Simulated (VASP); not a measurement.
# Zr (P6_3/mmc) in VASP: single point with PBEsol

Aim: the single point of Zr with PBEsol.

All numbers are computed with VASP 6.6.1; they aren't measurements. Logs are shortened: lines on timing, memory, paths and dates and some standing lists are left out, and cuts for length are marked.

## (1) The cell of the first run

Symmetry: P6_3/mmc, No. 194, hexagonal system. Conventional cell: a = 3.088 Å, b = 3.088 Å, c = 4.886 Å, α = 90.00°, β = 90.00°, γ = 120.00°. Within 4.0 Å of Zr (site symmetry -6m2) lie 12 Zr at 3.02 to 3.09 Å.

## (2) Single point, PBEsol (Hf replaced by Zr, lengths x 1.000, strained)

The input, INCAR:

```
SYSTEM = Zr
ALGO = Normal ; EDIFF = 1E-6
ENCUT = 500 ; GGA = PS
GGA_COMPAT = .FALSE. ; ISIF = 2
ISMEAR = 0 ; LASPH = .TRUE.
LCHARG = .FALSE. ; LREAL = .FALSE.
LWAVE = .FALSE. ; NBANDS = 19
NELM = 120 ; PREC = Accurate
SIGMA = 0.1
```

The input, KPOINTS:

```
k-points
0
G
  6 6 4
  0 0 0
```

The input, POSCAR:

```
Zr
1.0
    3.0882984772      0.0000000000      0.0000000000
   -1.5441492386      2.6745449358      0.0000000000
    0.0000000000      0.0000000000      4.8862900020
Zr
2
Direct
    0.3333333333      0.6666666667      0.2500000000
    0.6666666667      0.3333333333      0.7500000000
```

Potentials or basis: VASP PAW PBE potentials, release 64 (Zr_sv).

On the command line:

```
$ cat potpaw_PBE.64/Zr_sv/POTCAR > POTCAR
$ mpirun -np 1 vasp_std > vasp.out
```

OUTCAR:

```text
SYSTEM = Zr
   EDIFF = 1E-6
   ENCUT = 500
   GGA = PS
   ISIF = 2
   ISMEAR = 0
   LASPH = .TRUE.
   LREAL = .FALSE.
   NELM = 120
   PREC = Accurate

 ion  position               nearest neighbor table
   1  0.333  0.667  0.250-   2 3.02   2 3.02   2 3.02   2 3.02   2 3.02   2 3.02
   2  0.667  0.333  0.750-   1 3.02   1 3.02   1 3.02   1 3.02   1 3.02   1 3.02

  LATTYP: Found a hexagonal cell.
 ALAT       =     3.0882984772
 C/A-ratio  =     1.5821948682

  Lattice vectors:

 A1 = (   3.0882984772,   0.0000000000,   0.0000000000)
 A2 = (  -1.5441492386,   2.6745449358,   0.0000000000)
 A3 = (   0.0000000000,   0.0000000000,   4.8862900020)

Analysis of symmetry for initial positions (statically):
=====================================================================
 Subroutine PRICEL returns:
 Original cell was already a primitive cell.

 Routine SETGRP: Setting up the symmetry group for a
 hexagonal supercell.

 Subroutine GETGRP returns: Found 24 space group operations
 (whereof 12 operations were pure point group operations)
 out of a pool of 24 trial point group operations.

The static configuration has the point symmetry D_3d.
 The point group associated with its full space group is D_6h.

Analysis of symmetry for dynamics (positions and initial velocities):
=====================================================================
 Subroutine PRICEL returns:
 Original cell was already a primitive cell.

 Routine SETGRP: Setting up the symmetry group for a
 hexagonal supercell.

 Subroutine GETGRP returns: Found 24 space group operations
 (whereof 12 operations were pure point group operations)
 out of a pool of 24 trial point group operations.

The dynamic configuration has the point symmetry D_3d.
 The point group associated with its full space group is D_6h.

 Subroutine INISYM returns: Found 24 space group operations
 (whereof 12 operations are pure point group operations),
 and found     1 'primitive' translations

----------------------------------------------------------------------------------------

                                     Primitive cell

  volume of cell :      40.3597

  direct lattice vectors                    reciprocal lattice vectors
     3.088298477  0.000000000  0.000000000     0.323802899  0.186947691  0.000000000
[... 76 lines left out ...]
   ISPIN  =      1    spin polarized calculation?
   LNONCOLLINEAR =      F non collinear calculations
   LSORBIT =      F    spin-orbit coupling
   LASPH  =      T    aspherical Exc in radial PAW
   ENCUT  =  500.0 eV  36.75 Ry    6.06 a.u.   5.63  5.63  8.91*2*pi/ulx,y,z
   NELM   =    120;   NELMIN=  2; NELMDL= -5     # of ELM steps
   EDIFF  = 0.1E-05   stopping-criterion for ELM
   LREAL  =      F    real-space projection
   EDIFFG = 0.1E-04   stopping-criterion for IOM
   NSW    =      0    number of steps for IOM
   IBRION =     -1    ionic relax: 0-MD 1-quasi-New 2-CG
   NFREE  =      0    steps in history (QN), initial steepest desc. (CG)
   ISIF   =      2    stress and relaxation
   ISYM   =      2    0-nonsym 1-usesym 2-fastsym
   POTIM  = 0.5000    time-step for ionic-motion
   TEBEG  =    0.0;   TEEND  =   0.0 temperature during run
   PSTRESS=    0.0 pullay stress
   NELECT =      24.0000    total number of electrons
   NUPDOWN=      -1.0000    fix difference up-down
   EMIN   =  10.00;   EMAX   =-10.00  energy-range for DOS
   EFERMI =   0.00;   METHOD = LEGACY
   ISMEAR =     0;   SIGMA  =   0.10  broadening in eV -4-tet -1-fermi 0-gaus
   EFERMI_NEDOS =   21; number of points for ismear=-14 and -15
   IALGO  =     38    algorithm
   IMIX   =      4    mixing-type and parameters
     AMIX     =   0.40;   BMIX     =  1.00
     AMIX_MAG =   1.60;   BMIX_MAG =  1.00
  volume/ion in A,a.u.               =      20.18       136.18
  Fermi-wavevector in a.u.,A,eV,Ry     =   1.376668  2.601525 25.785950  1.895214
  Thomas-Fermi vector in A             =   2.501891
   LORBIT       =      0    0 simple, 1 ext, 2 COOP (PROOUT), +10 PAW based schemes
   GGA     = PS    functional components
   LHFCALC =     F    Hartree Fock is set to
   AEXX    =    0.0000 exact exchange contribution
   IVDW    =     0    specifies the selected vdW correction
   LEPSILON=     F    determine dielectric tensor
   LRPA    =     F    only Hartree local field effects (RPA)
 non-spin polarized calculation
 Gauss-broadening in eV      SIGMA  =   0.10
  energy-cutoff  :      500.00
  volume of cell :       40.36
 maximum number of plane-waves:      1038
 NGX is ok and might be reduce to    24

 number of electron      24.0000000 magnetization

 Free energy of the ion-electron system (eV)
  ---------------------------------------------------
  ext. energy  EPLUGINS =         0.00000000
  ---------------------------------------------------
  free energy    TOTEN  =       -18.00041382 eV

  energy without entropy =      -17.98201919  energy(sigma->0) =      -17.99121650

 E-fermi :  10.6178     XC(G=0): -11.8720

 val. band max:       10.6054599299   @ k =   0.1667   0.1667   0.5000
 cond. band min:      10.6252120184   @ k =   0.0000   0.0000   0.5000
 fundamental gap:      0.0197520885
 Fermi energy:        10.6178312351

 k-point     1 :       0.0000    0.0000    0.0000
  band No.  band energies     occupation
      1     -37.9524      2.00000
      2     -37.6665      2.00000
      3     -16.8195      2.00000
      4     -15.4566      2.00000
      5     -15.4566      2.00000
      6     -15.2319      2.00000
[... 439 lines left out ...]
      6     -16.0893      2.00000
[... 11 lines left out ...]
     18      15.6378      0.00000
     19      20.0626      0.00000

------------------------ aborting loop because EDIFF is reached ----------------------------------------

  FORCE on cell =-STRESS in cart. coord.  units (eV):
  Direction    XX          YY          ZZ          XY          YZ          ZX
  --------------------------------------------------------------------------------------
  -------------------------------------------------------------------------------------
  Total        2.7896124      2.7896124      3.4624266      0.0000000      0.0000000      0.0000000
  in kB      110.7403871    110.7403871    137.4493679      0.0000000      0.0000000      0.0000000
  external PRESSURE =     119.6433807 kB  Pullay stress =       0.0000000 kB

 VOLUME and BASIS-vectors are now :
 -----------------------------------------------------------------------------
  energy-cutoff  :      500.00
  volume of cell :       40.36
      direct lattice vectors                 reciprocal lattice vectors
     3.088298477  0.000000000  0.000000000     0.323802899  0.186947691  0.000000000
    -1.544149239  2.674544936  0.000000000     0.000000000  0.373895382  0.000000000
     0.000000000  0.000000000  4.886290002     0.000000000  0.000000000  0.204654247

 POSITION                                       TOTAL-FORCE (eV/Angst)
 -----------------------------------------------------------------------------------
     -0.00000      1.78303      1.22157        -0.000000      0.000000      0.000000
      1.54415      0.89151      3.66472         0.000000     -0.000000      0.000000
 -----------------------------------------------------------------------------------
    total drift:                               -0.000000      0.000000     -0.000000

  FREE ENERGIE OF THE ION-ELECTRON SYSTEM (eV)
  ---------------------------------------------------
  free  energy   TOTEN  =       -18.0004138165 eV

  energy  without entropy=      -17.9820191881  energy(sigma->0) =      -17.99121650
```

OSZICAR:

```text
N       E                     dE             d eps       ncg     rms          rms(c)
DAV:   1     0.209269149570E+03    0.20927E+03   -0.13236E+04   798   0.125E+03
DAV:   2    -0.204140344756E+01   -0.21131E+03   -0.20714E+03   909   0.370E+02
DAV:   3    -0.182827507021E+02   -0.16241E+02   -0.16085E+02  1449   0.719E+01
DAV:   4    -0.186174871096E+02   -0.33474E+00   -0.33440E+00   920   0.112E+01
DAV:   5    -0.186260431096E+02   -0.85560E-02   -0.85553E-02  1154   0.125E+00    0.197E+01
DAV:   6    -0.180874735959E+02    0.53857E+00   -0.80597E-01   845   0.706E+00    0.846E+00
DAV:   7    -0.179939430696E+02    0.93531E-01   -0.57548E-01  1148   0.514E+00    0.119E+00
DAV:   8    -0.180004657493E+02   -0.65227E-02   -0.42092E-02  1004   0.173E+00    0.209E-01
DAV:   9    -0.180004345598E+02    0.31190E-04   -0.10788E-03   961   0.290E-01    0.325E-02
DAV:  10    -0.180004116761E+02    0.22884E-04   -0.41502E-05  1064   0.520E-02    0.184E-02
DAV:  11    -0.180004144397E+02   -0.27636E-05   -0.78984E-06   880   0.287E-02    0.397E-03
DAV:  12    -0.180004138165E+02    0.62321E-06   -0.23836E-07   483   0.347E-03
   1 F= -.18000414E+02 E0= -.17991217E+02  d E =-.183946E-01
```

Wall time 12 s (1 thread of Intel Xeon 8481C, shared host); peak memory 0.15 GiB.

Results:

- Free energy: -18.0004 eV
- Pressure: 12.0 GPa
- Band gap on the k mesh: zero (bands 12 and 13 overlap by 0.79 eV)

Stress tensor (GPa, compression positive):
```
11.07  0.00  0.00
 0.00 11.07  0.00
 0.00  0.00 13.74
```

Caveat: the k points lie up to 0.39 Å⁻¹ apart, too coarse for converged energies and pressures of a metal; the cell differs from its parent crystal (Hf replaced by Zr, lengths x 1.000, strained); the PAW data sets were made with another functional, which shifts forces and pressure a little.
